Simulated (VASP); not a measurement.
# AlFe (Pm-3m) in VASP: further runs, part 2 of 2

VASP 6.6.1.

## Step 3: Single point, PBE, collinear spin, ferromagnetic start

INCAR

```
ALGO = Fast ; EDIFF = 1E-7
ENCUT = 520 ; GGA = PE
ISIF = 2 ; ISMEAR = -1
ISPIN = 2 ; LASPH = True
LCHARG = False ; LMAXMIX = 4
LORBIT = 11 ; LREAL = False
LWAVE = False ; MAGMOM = 4.5 0
NBANDS = 16 ; NELM = 150
PREC = Accurate ; SIGMA = 0.05
```

KPOINTS

```
k-points
0
Gamma
  9 9 9
```

POSCAR

```
AlFe
1.0
    2.9100000000      0.0000000000      0.0000000000
    0.0000000000      2.9100000000      0.0000000000
    0.0000000000      0.0000000000      2.9100000000
Fe Al
1 1
Direct
    0.5000000000      0.5000000000      0.5000000000
    0.0000000000      0.0000000000      0.0000000000
```

Potentials or basis: VASP PAW PBE potentials, release 64 (Fe, Al).

Started as:

```sh
cat potpaw_PBE.64/Fe/POTCAR potpaw_PBE.64/Al/POTCAR > POTCAR
mpirun -np 1 vasp_std > vasp.out
```

OUTCAR:

```text
EDIFF = 1E-7
   ENCUT = 520
   GGA = PE
   ISIF = 2
   ISMEAR = -1
   ISPIN = 2
   LASPH = True
   LORBIT = 11
   LREAL = False
   NELM = 150
   PREC = Accurate

 ion  position               nearest neighbor table
   1  0.500  0.500  0.500-   2 2.52   2 2.52   2 2.52   2 2.52   2 2.52   2 2.52   2 2.52   2 2.52

   2  0.000  0.000  0.000-   1 2.52   1 2.52   1 2.52   1 2.52   1 2.52   1 2.52   1 2.52   1 2.52

  LATTYP: Found a simple cubic cell.
 ALAT       =     2.9100000000

  Lattice vectors:

 A1 = (   2.9100000000,   0.0000000000,   0.0000000000)
 A2 = (   0.0000000000,   2.9100000000,   0.0000000000)
 A3 = (   0.0000000000,   0.0000000000,   2.9100000000)

Analysis of symmetry for initial positions (statically):
=====================================================================
 Subroutine PRICEL returns:
 Original cell was already a primitive cell.

 Routine SETGRP: Setting up the symmetry group for a
 simple cubic supercell.

 Subroutine GETGRP returns: Found 48 space group operations
 (whereof 48 operations were pure point group operations)
 out of a pool of 48 trial point group operations.

The static configuration has the point symmetry O_h .

Analysis of symmetry for dynamics (positions and initial velocities):
=====================================================================
 Subroutine PRICEL returns:
 Original cell was already a primitive cell.

 Routine SETGRP: Setting up the symmetry group for a
 simple cubic supercell.

 Subroutine GETGRP returns: Found 48 space group operations
 (whereof 48 operations were pure point group operations)
 out of a pool of 48 trial point group operations.

The dynamic configuration has the point symmetry O_h .

Analysis of structural, dynamic, and magnetic symmetry:
=====================================================================
 Subroutine PRICEL returns:
 Original cell was already a primitive cell.

 Routine SETGRP: Setting up the symmetry group for a
 simple cubic supercell.

 Subroutine GETGRP returns: Found 48 space group operations
 (whereof 48 operations were pure point group operations)
 out of a pool of 48 trial point group operations.

The overall configuration has the point symmetry O_h .

 Subroutine INISYM returns: Found 48 space group operations
 (whereof 48 operations are pure point group operations),
 and found     1 'primitive' translations

----------------------------------------------------------------------------------------

                                     Primitive cell

  volume of cell :      24.6422

  direct lattice vectors                    reciprocal lattice vectors
     2.910000000  0.000000000  0.000000000     0.343642612  0.000000000  0.000000000
     0.000000000  2.910000000  0.000000000     0.000000000  0.343642612  0.000000000
     0.000000000  0.000000000  2.910000000     0.000000000  0.000000000  0.343642612

  length of vectors
     2.910000000  2.910000000  2.910000000     0.343642612  0.343642612  0.343642612

  position of ions in fractional coordinates (direct lattice)
     0.500000000  0.500000000  0.500000000
     0.000000000  0.000000000  0.000000000

  ion indices of the primitive-cell ions
   primitive index   ion index
                 1           1
[... 62 lines left out ...]
   NGXF,Y,Z  is equivalent  to a cutoff of  27.42, 27.42, 27.42 a.u.
 SYSTEM =  unknown system
   PREC   = accura    normal or accurate (medium, high low for compatibility)
   ISTART =      0    job   : 0-new  1-cont  2-samecut
   ICHARG =      2    charge: 1-file 2-atom 10-const
   ISPIN  =      2    spin polarized calculation?
   LNONCOLLINEAR =      F non collinear calculations
   LSORBIT =      F    spin-orbit coupling
   LASPH  =      T    aspherical Exc in radial PAW
   ENCUT  =  520.0 eV  38.22 Ry    6.18 a.u.   5.41  5.41  5.41*2*pi/ulx,y,z
   NELM   =    150;   NELMIN=  2; NELMDL= -5     # of ELM steps
   EDIFF  = 0.1E-06   stopping-criterion for ELM
   LREAL  =      F    real-space projection
   EDIFFG = 0.1E-05   stopping-criterion for IOM
   NSW    =      0    number of steps for IOM
   IBRION =     -1    ionic relax: 0-MD 1-quasi-New 2-CG
   NFREE  =      0    steps in history (QN), initial steepest desc. (CG)
   ISIF   =      2    stress and relaxation
   ISYM   =      2    0-nonsym 1-usesym 2-fastsym
   POTIM  = 0.5000    time-step for ionic-motion
   TEBEG  =    0.0;   TEEND  =   0.0 temperature during run
   PSTRESS=    0.0 pullay stress
   NELECT =      11.0000    total number of electrons
   NUPDOWN=      -1.0000    fix difference up-down
   EMIN   =  10.00;   EMAX   =-10.00  energy-range for DOS
   EFERMI =   0.00;   METHOD = LEGACY
   ISMEAR =    -1;   SIGMA  =   0.05  broadening in eV -4-tet -1-fermi 0-gaus
   EFERMI_NEDOS =   21; number of points for ismear=-14 and -15
   IALGO  =     68    algorithm
   IMIX   =      4    mixing-type and parameters
     AMIX     =   0.40;   BMIX     =  1.00
     AMIX_MAG =   1.60;   BMIX_MAG =  1.00
  volume/ion in A,a.u.               =      12.32        83.15
  Fermi-wavevector in a.u.,A,eV,Ry     =   1.251160  2.364349 21.298567  1.565401
  Thomas-Fermi vector in A             =   2.385120
   LORBIT       =     11    0 simple, 1 ext, 2 COOP (PROOUT), +10 PAW based schemes
   GGA     = PE    functional components
   LHFCALC =     F    Hartree Fock is set to
   AEXX    =    0.0000 exact exchange contribution
   IVDW    =     0    specifies the selected vdW correction
   LEPSILON=     F    determine dielectric tensor
   LRPA    =     F    only Hartree local field effects (RPA)
 spin polarized calculation
 RMM-DIIS sequential band-by-band and
  energy-cutoff  :      520.00
  volume of cell :       24.64
 maximum number of plane-waves:       691
 NGX is ok and might be reduce to    24
   NGX = 11   NGY = 11   NGZ = 11

 number of electron      10.9999994 magnetization       0.6519099

 Free energy of the ion-electron system (eV)
  ---------------------------------------------------
  ext. energy  EPLUGINS =         0.00000000
  ---------------------------------------------------
  free energy    TOTEN  =       -12.64192416 eV

  energy without entropy =      -12.62290458  energy(sigma->0) =      -12.63241437

 E-fermi :   7.6371     XC(G=0): -11.9721

 val. band max:        7.6101466477   @ k =   0.4444   0.4444   0.2222
 cond. band min:       7.6467975540   @ k =   0.4444   0.2222   0.1111
 fundamental gap:      0.0366509063
 Fermi energy:         7.6371013941

 spin component 1

 k-point     1 :       0.0000    0.0000    0.0000
  band No.  band energies     occupation
      1      -2.5568      1.00000
      2       5.2757      1.00000
      3       5.2757      1.00000
      4       7.2467      0.99959
      5       7.2467      0.99959
      6       7.2467      0.99959
[... 435 lines left out ...]
      5       6.7930      1.00000
      6       6.9157      1.00000
[... 8 lines left out ...]
     15      27.7423      0.00000
     16      28.8212      0.00000

 [... further k-points ...]

 spin component 2

 k-point     1 :       0.0000    0.0000    0.0000
  band No.  band energies     occupation
      1      -2.5636      1.00000
      2       5.5945      1.00000
      3       5.5945      1.00000
      4       8.0648      0.00019
      5       8.0648      0.00019
      6       8.0648      0.00019
[... 435 lines left out ...]
      5       7.4638      0.96973
      6       7.5312      0.89259
[... 8 lines left out ...]
     15      27.8786      0.00000
     16      28.8058      0.00000

 [... further k-points ...]
[... 5 lines left out ...]
  --------------------------------------------------------------------------------------
  -------------------------------------------------------------------------------------
  Total       -0.9460264     -0.9460264     -0.9460264     -0.0000000     -0.0000000      0.0000000
  in kB      -61.5084609    -61.5084609    -61.5084609     -0.0000000     -0.0000000      0.0000000
  external PRESSURE =     -61.5084609 kB  Pullay stress =       0.0000000 kB

 VOLUME and BASIS-vectors are now :
 -----------------------------------------------------------------------------
  energy-cutoff  :      520.00
  volume of cell :       24.64
      direct lattice vectors                 reciprocal lattice vectors
     2.910000000  0.000000000  0.000000000     0.343642612  0.000000000  0.000000000
     0.000000000  2.910000000  0.000000000     0.000000000  0.343642612  0.000000000
     0.000000000  0.000000000  2.910000000     0.000000000  0.000000000  0.343642612

 POSITION                                       TOTAL-FORCE (eV/Angst)
 -----------------------------------------------------------------------------------
      1.45500      1.45500      1.45500         0.000000      0.000000      0.000000
      0.00000      0.00000      0.00000         0.000000      0.000000      0.000000
 -----------------------------------------------------------------------------------
    total drift:                                0.000000     -0.000000     -0.000000

  FREE ENERGIE OF THE ION-ELECTRON SYSTEM (eV)
  ---------------------------------------------------
  free  energy   TOTEN  =       -12.6419241648 eV

  energy  without entropy=      -12.6229045791  energy(sigma->0) =      -12.63241437

 total charge

# of ion       s       p       d       tot
------------------------------------------
    1        0.417   0.474   6.451   7.342
    2        0.395   0.420   0.000   0.815
--------------------------------------------------
tot          0.812   0.894   6.451   8.157

 magnetization (x)

# of ion       s       p       d       tot
------------------------------------------
    1       -0.001   0.004   0.698   0.701
    2       -0.008  -0.016   0.000  -0.024
--------------------------------------------------
tot         -0.009  -0.012   0.698   0.677
```

OSZICAR:

```text
N       E                     dE             d eps       ncg     rms          rms(c)
DAV:   1     0.313061497617E+02    0.31306E+02   -0.43043E+03  2264   0.668E+02
DAV:   2    -0.121895437726E+02   -0.43496E+02   -0.38403E+02  2608   0.139E+02
DAV:   3    -0.135721448937E+02   -0.13826E+01   -0.13696E+01  2816   0.264E+01
DAV:   4    -0.135923667094E+02   -0.20222E-01   -0.20213E-01  2800   0.288E+00
DAV:   5    -0.135930287586E+02   -0.66205E-03   -0.66203E-03  2992   0.549E-01    0.151E+01
RMM:   6    -0.150234349884E+02   -0.14304E+01   -0.79253E+00  2689   0.302E+01    0.169E+01
RMM:   7    -0.125997322754E+02    0.24237E+01   -0.18870E+00  2527   0.150E+01    0.501E+00
RMM:   8    -0.126377858700E+02   -0.38054E-01   -0.38970E-02  2577   0.124E+00    0.211E+00
RMM:   9    -0.126410114977E+02   -0.32256E-02   -0.10202E-02  2658   0.674E-01    0.146E+00
RMM:  10    -0.126427272572E+02   -0.17158E-02   -0.84631E-03  2647   0.565E-01    0.393E-01
RMM:  11    -0.126419256184E+02    0.80164E-03   -0.13992E-03  2834   0.298E-01    0.161E-01
RMM:  12    -0.126419218943E+02    0.37241E-05   -0.35478E-04  2906   0.136E-01    0.758E-02
RMM:  13    -0.126419193705E+02    0.25238E-05   -0.81962E-05  2943   0.895E-02    0.408E-02
RMM:  14    -0.126419237819E+02   -0.44114E-05   -0.30595E-05  3054   0.406E-02    0.174E-02
RMM:  15    -0.126419244275E+02   -0.64559E-06   -0.61632E-06  3115   0.184E-02    0.723E-03
RMM:  16    -0.126419241686E+02    0.25889E-06   -0.11165E-06  2973   0.741E-03    0.342E-03
RMM:  17    -0.126419241648E+02    0.38551E-08   -0.21530E-07  2320   0.348E-03
   1 F= -.12641924E+02 E0= -.12632414E+02  d E =-.190196E-01  mag=     0.6521
```

It took 16 s on 1 thread of Intel Xeon Platinum 8559C (Emerald Rapids), shared host; peak memory 0.15 GiB.

Results:

* Free energy: -12.6419 eV
* Pressure: -6.2 GPa
* Net moment: 0.65 μB per cell
* Site moments: Fe +0.70; Al -0.02 μB
* Valence electrons inside the program's atomic spheres: Fe 7.34; Al 0.81

Caveat: the moment fell far below its start of 4.5 μB, so a state of higher moment may lie lower in energy.

## Step 4: Single point, PBE, collinear spin, ferromagnetic start

INCAR

```
PREC = Accurate
ENCUT = 600
EDIFF = 1E-6
ISMEAR = -1
SIGMA = 0.05
LREAL = F
LASPH = T
NELM = 200
ALGO = Normal
ISIF = 2
LWAVE = F
LCHARG = T
ISPIN = 2
MAGMOM = 4.5 0
LORBIT = 11
NUPDOWN = 4.5
LMAXMIX = 4
GGA = PE
LELF = T
LVHAR = T
NBANDS = 20
GGA_COMPAT = F
```

KPOINTS

```
Automatic mesh
0
Gamma
  8 8 8
```

POSCAR is that of step 3.

Potentials or basis: VASP PAW PBE potentials, release 64 (Fe_sv, Al).

Started as:

```sh
cat potpaw_PBE.64/Fe_sv/POTCAR potpaw_PBE.64/Al/POTCAR > POTCAR
mpirun -np 1 vasp_std > vasp.out
```

It took 16 s on 1 thread of AMD EPYC 9R45 (Zen 5), shared host; peak memory 0.14 GiB.

Results (log left out):

- Free energy: -9.1893 eV
- Pressure: 44.5 GPa
- Net moment: 4.50 μB per cell
- Site moments: Fe +3.36; Al +0.15 μB
- Valence electrons inside the program's atomic spheres: Fe 13.65; Al 0.89

Caveat: the total moment is fixed, so each spin has its own Fermi level.

## Step 5: Single point, B3LYP, collinear spin, ferromagnetic start

This run uses another cell than the first one, of 11.73 Å³/atom, 0.952 times its volume.

POSCAR

```
AlFe
1.0
    2.8627630928      0.0000000000      0.0000000000
    0.0000000000      2.8627630928      0.0000000000
    0.0000000000      0.0000000000      2.8627630928
Fe Al
1 1
Direct
    0.5000000000      0.5000000000      0.5000000000
    0.0000000000      0.0000000000      0.0000000000
```

INCAR.step1

```
PREC     = Accurate       # precision mode
ENCUT    = 520            # plane-wave cutoff, eV
EDIFF    = 1E-5           # SCF threshold, eV
ISMEAR   = -1             # smearing method
SIGMA    = 0.05           # smearing width, eV
LREAL    = F              # projectors in reciprocal space
LASPH    = T              # aspherical terms in the spheres
NELM     = 150            # most SCF steps
ALGO     = Normal         # electronic algorithm
ISIF     = 2              # what is computed and relaxed
LWAVE    = T              # write WAVECAR
ISPIN    = 2              # spin polarisation
MAGMOM   = 3 0            # initial moments
LORBIT   = 11             # projections on sites
LMAXMIX  = 4              # l up to which the mixer works
NBANDS   = 16             # bands
GGA      = PE             # functional
```

INCAR.step2

```
PREC     = Accurate       # precision mode
ENCUT    = 520            # plane-wave cutoff, eV
EDIFF    = 1E-6           # SCF threshold, eV
ISMEAR   = -1             # smearing method
SIGMA    = 0.05           # smearing width, eV
LREAL    = F              # projectors in reciprocal space
LASPH    = T              # aspherical terms in the spheres
NELM     = 150            # most SCF steps
ALGO     = Normal         # electronic algorithm
ISIF     = 2              # what is computed and relaxed
LWAVE    = F              # write WAVECAR
LCHARG   = T              # write CHGCAR
ISPIN    = 2              # spin polarisation
MAGMOM   = 3 0            # initial moments
LORBIT   = 11             # projections on sites
LMAXMIX  = 4              # l up to which the mixer works
GGA      = B3             # functional
LHFCALC  = T              # exact exchange
AEXX     = 0.2            # exact-exchange fraction
AGGAX    = 0.72         
AGGAC    = 0.81         
ALDAC    = 0.19         
PRECFOCK = Normal       
LELF     = T              # ELF
LVHAR    = T            
NBANDS   = 16             # bands
ISTART   = 1
```

KPOINTS

```
Automatic mesh
0
Gamma
  5 5 5
```

Potentials or basis: VASP PAW PBE potentials, release 64 (Fe, Al).

Started as:

```sh
cat potpaw_PBE.64/Fe/POTCAR potpaw_PBE.64/Al/POTCAR > POTCAR
cp INCAR.step1 INCAR
mpirun -np 1 vasp_std > vasp.out
cp INCAR.step2 INCAR
mpirun -np 1 vasp_std > vasp.out
```

It took 6 min on 1 thread of Intel Xeon Platinum 8259CL at 2.50GHz (Skylake/Cascade Lake), shared host; peak memory 0.16 GiB.

Results (log left out):

```
Free energy                                           : -13.8572 eV
Pressure                                              : 0.6 GPa
Net moment                                            : 0.87 μB per cell
Site moments                                          : Fe +1.00; Al -0.06 μB
Valence electrons inside the program's atomic spheres : Fe 7.55; Al 0.89
```

Levels at points of the mesh, in eV from the Fermi level:
Spin up:
```
           k point  band 3  band 4  band 5  band 6  band 7  band 8  band 9  band 10
(0.00, 0.00, 0.00)   -3.70   -1.94   -1.94   -1.94    7.35    7.35    7.35    10.67
```
Spin down:
| k point | band 3 | band 4 | band 5 | band 6 | band 7 | band 8 |
| --- | --- | --- | --- | --- | --- | --- |
| (0.00, 0.00, 0.00) | -2.55 | 0.56 | 0.56 | 0.56 | 7.21 | 7.21 |

Caveat: the k points lie up to 0.44 Å⁻¹ apart; the PAW data sets were made with another functional, which shifts forces and pressure a little.

## Step 6: Summary

| level | potentials or basis | fixed moment (μB) | cell | k mesh | cutoff (eV) | grid for exact exchange (PRECFOCK) | share of exact exchange | screening parameter | second run | gap on the mesh (eV) | pressure (GPa) | moment (μB) |
| --- | --- | --- | --- | --- | --- | --- | --- | --- | --- | --- | --- | --- |
| PBEsol-based screened hybrid | VASP PAW PBE potentials, release 64 (Fe, Al) | - | a = 2.910 Å, 2 atoms | 5 × 5 × 5 | 520 | Normal | 0.25 | 0.207 1/Å | - | none | -15.1 | 0.89 |
| PBE | VASP PAW PBE potentials, release 64 (Fe, Al) | - | a = 2.910 Å, 2 atoms | 9 × 9 × 9 | 520 | - | - | - | - | none | -6.2 | 0.65 |
| PBE | VASP PAW PBE potentials, release 64 (Fe_sv, Al) | 4.5 | a = 2.910 Å, 2 atoms | 8 × 8 × 8 | 600 | - | - | - | valence_matched | - | 44.5 | 4.50 |
| B3LYP | VASP PAW PBE potentials, release 64 (Fe, Al) | - | a = 2.863 Å, 2 atoms | 5 × 5 × 5 | 520 | Normal | - | - | - | none | 0.6 | 0.87 |

Alike in all rows: task single point; spin collinear, ferromagnetic start; smearing fermi-dirac 0.05 eV.

Caveats: some runs use coarse meshes; the PAW data sets were made with another functional, which shifts forces and pressure a little (some runs); the moment fell far below its start of 4.5 μB, so a state of higher moment may lie lower in energy (some runs); the total moment is fixed, so each spin has its own Fermi level (some runs).

Absolute energies hang on the potentials; compare differences alone.
